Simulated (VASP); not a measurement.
# W4C3 (r_r2.pa) in VASP: single point with r2SCAN+rVV10

Aim: the single point of W4C3 (r_r2.pa) with r2SCAN+rVV10.

All numbers are computed with VASP 6.6.1; they aren't measurements. Logs are shortened: lines on timing, memory, paths and dates and some standing lists are left out, and cuts for length are marked.

### Step 1. The cell of the first run

The cell holds a slab with vacuum, 7 atoms: a = 2.906 Å, b = 2.906 Å, c = 29.447 Å, α = 90.00°, β = 90.00°, γ = 120.00°.

### Step 2. Single point, r2SCAN+rVV10

Contents of POSCAR:

```
W4C3
1.0
    1.4528808022      2.5164633669      0.0000000000
   -2.9057616045      0.0000000000      0.0000000000
    0.0000000000      0.0000000000     29.4472668913
W C
4 3
Direct
    0.0000000000      0.0000000000      0.2037540537
    0.0000000000      0.0000000000      0.2984864172
    0.0000000000      0.0000000000      0.3947666277
    0.0000000000      0.0000000000      0.4905146523
    0.6666666667      0.3333333333      0.2498502589
    0.6666666667      0.3333333333      0.3469459439
    0.6666666667      0.3333333333      0.4437671330
```

Contents of INCAR.step1:

```
PREC = Accurate
ENCUT = 580
ISMEAR = 1
SIGMA = 0.1
LREAL = F
LASPH = T
NELM = 120
LDIPOL = T
IDIPOL = 3
DIPOL = 0.5 0.5 0.347
NBANDS = 43
GGA = PE
ALGO = Normal
EDIFF = 1E-5
LWAVE = T
LCHARG = F
GGA_COMPAT = F
NELMDL = -8
```

Contents of INCAR.step2:

```
PREC = Accurate
ENCUT = 580
EDIFF = 1E-6
ISMEAR = 1
SIGMA = 0.1
LREAL = F
LASPH = T
NELM = 120
ALGO = Normal
ISIF = 2
LWAVE = F
LCHARG = T
LDIPOL = T
IDIPOL = 3
DIPOL = 0.5 0.5 0.347
METAGGA = R2SCAN
LMIXTAU = T
LUSE_VDW = T
IVDW_NL = 2
BPARAM = 11.95
CPARAM = 0.0093
LELF = T
LVHAR = T
LVACPOTAV = T
NBANDS = 43
ISTART = 1
GGA_COMPAT = F
```

Contents of KPOINTS:

```
Automatic mesh
0
Gamma
  15 15 1
```

Potentials or basis: VASP PAW PBE potentials, release 64 (W_sv, C).

Launch:

```sh
> cat potpaw_PBE.64/W_sv/POTCAR potpaw_PBE.64/C/POTCAR > POTCAR
> cp INCAR.step1 INCAR
> mpirun -np 1 vasp_std > vasp.out
> cp INCAR.step2 INCAR
> mpirun -np 1 vasp_std > vasp.out
```

OUTCAR:

```text
PREC = Accurate
   ENCUT = 580
   EDIFF = 1E-6
   ISMEAR = 1
   LREAL = F
   LASPH = T
   NELM = 120
   ISIF = 2
   METAGGA = R2SCAN
   IVDW_NL = 2
   BPARAM = 11.95
   ISTART = 1

 ion  position               nearest neighbor table
   1  0.000  0.000  0.204-   5 2.16   5 2.16   5 2.16   2 2.79
   2  0.000  0.000  0.298-   6 2.20   6 2.20   6 2.20   5 2.21   5 2.21   5 2.21   1 2.79   3 2.84

   3  0.000  0.000  0.395-   6 2.19   6 2.19   6 2.19   7 2.21   7 2.21   7 2.21   4 2.82   2 2.84

   4  0.000  0.000  0.491-   7 2.17   7 2.17   7 2.17   3 2.82
   5  0.667  0.333  0.250-   1 2.16   1 2.16   1 2.16   2 2.21   2 2.21   2 2.21
   6  0.667  0.333  0.347-   3 2.19   3 2.19   3 2.19   2 2.20   2 2.20   2 2.20
   7  0.667  0.333  0.444-   4 2.17   4 2.17   4 2.17   3 2.21   3 2.21   3 2.21

  LATTYP: Found a hexagonal cell.
 ALAT       =     2.9057616045
 C/A-ratio  =    10.1340959442

  Lattice vectors:

 A1 = (   1.4528808022,   2.5164633669,   0.0000000000)
 A2 = (  -2.9057616045,   0.0000000000,   0.0000000000)
 A3 = (   0.0000000000,   0.0000000000,  29.4472668913)

Analysis of symmetry for initial positions (statically):
=====================================================================
 Subroutine PRICEL returns:
 Original cell was already a primitive cell.

 Routine SETGRP: Setting up the symmetry group for a
 hexagonal supercell.

 Subroutine GETGRP returns: Found  6 space group operations
 (whereof  6 operations were pure point group operations)
 out of a pool of 24 trial point group operations.

The static configuration has the point symmetry C_3v.

Analysis of symmetry for dynamics (positions and initial velocities):
=====================================================================
 Subroutine PRICEL returns:
 Original cell was already a primitive cell.

 Routine SETGRP: Setting up the symmetry group for a
 hexagonal supercell.

 Subroutine GETGRP returns: Found  6 space group operations
 (whereof  6 operations were pure point group operations)
 out of a pool of 24 trial point group operations.

The dynamic configuration has the point symmetry C_3v.

 Subroutine INISYM returns: Found  6 space group operations
 (whereof  6 operations are pure point group operations),
 and found     1 'primitive' translations

----------------------------------------------------------------------------------------

                                     Primitive cell

  volume of cell :     215.3256

  direct lattice vectors                    reciprocal lattice vectors
     1.452880802  2.516463367  0.000000000     0.000000000  0.397383095  0.000000000
    -2.905761604  0.000000000  0.000000000    -0.344143855  0.198691547  0.000000000
     0.000000000  0.000000000 29.447266891     0.000000000  0.000000000  0.033959009

  length of vectors
     2.905761605  2.905761604 29.447266891     0.397383095  0.397383095  0.033959009

  position of ions in fractional coordinates (direct lattice)
     0.000000000  0.000000000  0.203754054
     0.000000000  0.000000000  0.298486417
     0.000000000  0.000000000  0.394766628
     0.000000000  0.000000000  0.490514652
     0.666666667  0.333333333  0.249850259
     0.666666667  0.333333333  0.346945944
     0.666666667  0.333333333  0.443767133

  ion indices of the primitive-cell ions
   primitive index   ion index
                 1           1
                 2           2
                 3           3
                 4           4
                 5           5
                 6           6
                 7           7

----------------------------------------------------------------------------------------

 KPOINTS: Automatic mesh

Automatic generation of k-mesh.
 Grid dimensions read from file:
 generate k-points for:   15   15    1

 Generating k-lattice:

  Cartesian coordinates                     Fractional coordinates (reciprocal lattice)
     0.000000000  0.026492206  0.000000000     0.066666667  0.000000000  0.000000000
    -0.022942924  0.013246103  0.000000000     0.000000000  0.066666667  0.000000000
     0.000000000  0.000000000  0.033959009     0.000000000  0.000000000  1.000000000

  Length of vectors
     0.026492206  0.026492206  0.033959009

  Shift w.r.t. Gamma in fractional coordinates (k-lattice)
     0.000000000  0.000000000  0.000000000

 Subroutine IBZKPT returns following result:
 ===========================================

 Found     27 irreducible k-points:

 Following reciprocal coordinates:
            Coordinates               Weight
  0.000000  0.000000  0.000000      1.000000
  0.066667  0.000000  0.000000      6.000000
  0.133333  0.000000  0.000000      6.000000
  0.200000  0.000000  0.000000      6.000000
  0.266667  0.000000  0.000000      6.000000
  0.333333  0.000000  0.000000      6.000000
[... 16 lines left out ...]
  0.333333  0.200000  0.000000     12.000000
  0.400000  0.200000  0.000000      6.000000
 [... further k-points ...]
   k-points           NKPTS =     27   k-points in BZ     NKDIM =     27   number of bands    NBANDS=     43
   number of dos      NEDOS =    301   number of ions     NIONS =      7
   total plane-waves  NPLWV = 138240
   dimension x,y,z NGX =    24 NGY =   24 NGZ =  240
   dimension x,y,z NGXF=    48 NGYF=   48 NGZF=  480
   ions per type =               4   3
   NGX,Y,Z   is equivalent  to a cutoff of  13.73, 13.73, 13.55 a.u.
   NGXF,Y,Z  is equivalent  to a cutoff of  27.46, 27.46, 27.10 a.u.
 SYSTEM =  unknown system
   PREC   = accura    normal or accurate (medium, high low for compatibility)
   ISTART =      1    job   : 0-new  1-cont  2-samecut
   ICHARG =      0    charge: 1-file 2-atom 10-const
   ISPIN  =      1    spin polarized calculation?
   LNONCOLLINEAR =      F non collinear calculations
   LSORBIT =      F    spin-orbit coupling
   LASPH  =      T    aspherical Exc in radial PAW
   ENCUT  =  580.0 eV  42.63 Ry    6.53 a.u.   5.71  5.71 57.82*2*pi/ulx,y,z
   NELM   =    120;   NELMIN=  2; NELMDL=  0     # of ELM steps
   EDIFF  = 0.1E-05   stopping-criterion for ELM
   LREAL  =      F    real-space projection
[... 7 lines left out ...]
   TEBEG  =    0.0;   TEEND  =   0.0 temperature during run
   PSTRESS=    0.0 pullay stress
   NELECT =      68.0000    total number of electrons
   NUPDOWN=      -1.0000    fix difference up-down
   EMIN   =  10.00;   EMAX   =-10.00  energy-range for DOS
   EFERMI =   0.00;   METHOD = LEGACY
   ISMEAR =     1;   SIGMA  =   0.10  broadening in eV -4-tet -1-fermi 0-gaus
   EFERMI_NEDOS =   21; number of points for ismear=-14 and -15
   IALGO  =     38    algorithm
   IMIX   =      4    mixing-type and parameters
     AMIX     =   0.40;   BMIX     =  1.00
     AMIX_MAG =   1.60;   BMIX_MAG =  1.00
  volume/ion in A,a.u.               =      30.76       207.58
  Fermi-wavevector in a.u.,A,eV,Ry     =   1.114840  2.106742 16.910254  1.242869
  Thomas-Fermi vector in A             =   2.251439
   LORBIT       =      0    0 simple, 1 ext, 2 COOP (PROOUT), +10 PAW based schemes
   METAGGA = R2SCAN    functional components
   LHFCALC =     F    Hartree Fock is set to
   AEXX    =    0.0000 exact exchange contribution
   IVDW_NL    =     2    kernel type
   BPARAM     =11.9500
   IVDW    =     0    specifies the selected vdW correction
   LEPSILON=     F    determine dielectric tensor
   LRPA    =     F    only Hartree local field effects (RPA)
 non-spin polarized calculation
 Methfessel and Paxton  Order N= 1 SIGMA  =   0.10
  energy-cutoff  :      580.00
  volume of cell :      215.33
 maximum number of plane-waves:      6858
 NGX is ok and might be reduce to    24
   NGX = 11   NGY = 11   NGZ =115

 dipolmoment           0.000000      0.000000     -0.001590 electrons x Angstroem

 number of electron      67.9999999 magnetization

 dipolmoment           0.000000      0.000000      0.000074 electrons x Angstroem

 Free energy of the ion-electron system (eV)
  ---------------------------------------------------
  ext. energy  EPLUGINS =         0.00000000
  ---------------------------------------------------
  free energy    TOTEN  =      -231.70534562 eV

  energy without entropy =     -231.70699443  energy(sigma->0) =     -231.70589522

 E-fermi :   0.8095     XC(G=0):  -6.1484

 val. band max:        0.7564485247   @ k =   0.4000   0.0667   0.0000
 cond. band min:       0.9309930318   @ k =   0.0667   0.0667   0.0000
 fundamental gap:      0.1745445071
 Fermi energy:         0.8095066795

 k-point     1 :       0.0000    0.0000    0.0000
  band No.  band energies     occupation
      1     -75.4606      2.00000
      2     -75.4313      2.00000
      3     -75.1748      2.00000
      4     -75.1633      2.00000
      5     -39.4911      2.00000
      6     -39.2095      2.00000
[... 35 lines left out ...]
     42       3.7438      0.00000
     43       3.9351      0.00000

 k-point     2 :       0.0667    0.0000    0.0000
  band No.  band energies     occupation
      1     -75.4578      2.00000
      2     -75.4285      2.00000
      3     -75.1721      2.00000
      4     -75.1606      2.00000
      5     -39.4836      2.00000
      6     -39.2031      2.00000
[... 35 lines left out ...]
     42       3.7895      0.00000
     43       3.8909      0.00000

 k-point     3 :       0.1333    0.0000    0.0000
  band No.  band energies     occupation
      1     -75.4498      2.00000
      2     -75.4207      2.00000
      3     -75.1644      2.00000
      4     -75.1530      2.00000
      5     -39.4624      2.00000
      6     -39.1850      2.00000
[... 919 lines left out ...]
      6     -39.3216      2.00000
[... 35 lines left out ...]
     42       5.4936      0.00000
     43       6.3084      0.00000

 k-point    24 :       0.4000    0.2000    0.0000
  band No.  band energies     occupation
      1     -75.3901      2.00000
      2     -75.3615      2.00000
      3     -75.1071      2.00000
      4     -75.0954      2.00000
      5     -39.3987      2.00000
      6     -39.3374      2.00000
[... 35 lines left out ...]
     42       5.3504      0.00000
     43       6.5794      0.00000

 [... further k-points ...]

------------------------ aborting loop because EDIFF is reached ----------------------------------------

 vacuum level on the upper side and lower side of the slab       (xc-potential included)         0.039         0.037

  FORCE on cell =-STRESS in cart. coord.  units (eV):
  Direction    XX          YY          ZZ          XY          YZ          ZX
  --------------------------------------------------------------------------------------
  -------------------------------------------------------------------------------------
  Total       -5.1634689     -5.1634689     -0.2890974      0.0000000     -0.0000000      0.0000000
  in kB      -38.4199292    -38.4199292     -2.1510928      0.0000000     -0.0000000      0.0000000
  external PRESSURE =     -26.3303170 kB  Pullay stress =       0.0000000 kB

 VOLUME and BASIS-vectors are now :
 -----------------------------------------------------------------------------
  energy-cutoff  :      580.00
  volume of cell :      215.33
      direct lattice vectors                 reciprocal lattice vectors
     1.452880802  2.516463367  0.000000000     0.000000000  0.397383095  0.000000000
    -2.905761604  0.000000000  0.000000000    -0.344143855  0.198691547  0.000000000
     0.000000000  0.000000000 29.447266891     0.000000000  0.000000000  0.033959009

 POSITION                                       TOTAL-FORCE (eV/Angst)
 -----------------------------------------------------------------------------------
      0.00000      0.00000      6.00000        -0.000000      0.000000     -0.090292
      0.00000      0.00000      8.78961         0.000000      0.000000      0.039801
      0.00000      0.00000     11.62480         0.000000      0.000000      0.493139
      0.00000      0.00000     14.44432         0.000000     -0.000000     -0.431634
      0.00000      1.67764      7.35741        -0.000000      0.000000     -0.026116
      0.00000      1.67764     10.21661        -0.000000      0.000000     -0.173526
      0.00000      1.67764     13.06773        -0.000000     -0.000000      0.188629
 -----------------------------------------------------------------------------------
    total drift:                               -0.000000     -0.000000     -0.000781

  FREE ENERGIE OF THE ION-ELECTRON SYSTEM (eV)
  ---------------------------------------------------
  free  energy   TOTEN  =      -231.7053456170 eV

  energy  without entropy=     -231.7069944326  energy(sigma->0) =     -231.70589522

 vacuum level on the upper side and lower side of the slab         6.038         6.036
```

Wall time 56 min (1 thread of AMD EPYC 9R45 (Zen 5), shared host); peak memory 0.93 GiB.

What came out:

```yaml
Free_energy: -231.7053 eV
Largest_force: 0.493 eV/Å
Band_gap_on_the_k_mesh: zero (band 34 reaches 1.15 eV, above the bottom of band 35 at 0.59 eV)
Work_function_of_the_upper_face: 5.23 eV
Work_function_of_the_lower_face: 5.23 eV
```

Forces in eV/Å, atoms in the order of the input:
```
W    0.000  0.000 -0.090
W    0.000  0.000  0.040
W    0.000  0.000  0.493
W    0.000  0.000 -0.432
C    0.000  0.000 -0.026
C    0.000  0.000 -0.174
C    0.000  0.000  0.189
```

Levels at points of the mesh, in eV from the Fermi level:
```csv
k point,band 30,band 31,band 32,band 33,band 34,band 35,band 36,band 37,band 38,band 39
"(0.00, 0.00, 0.00)",-0.95,-0.85,-0.64,-0.64,-0.17,-0.17,0.36,0.62,0.62,1.62
```

Caveat: the PAW data sets were made with another functional, which shifts forces and pressure a little; spin-orbit coupling is left out, which moves the levels of the heavy elements.
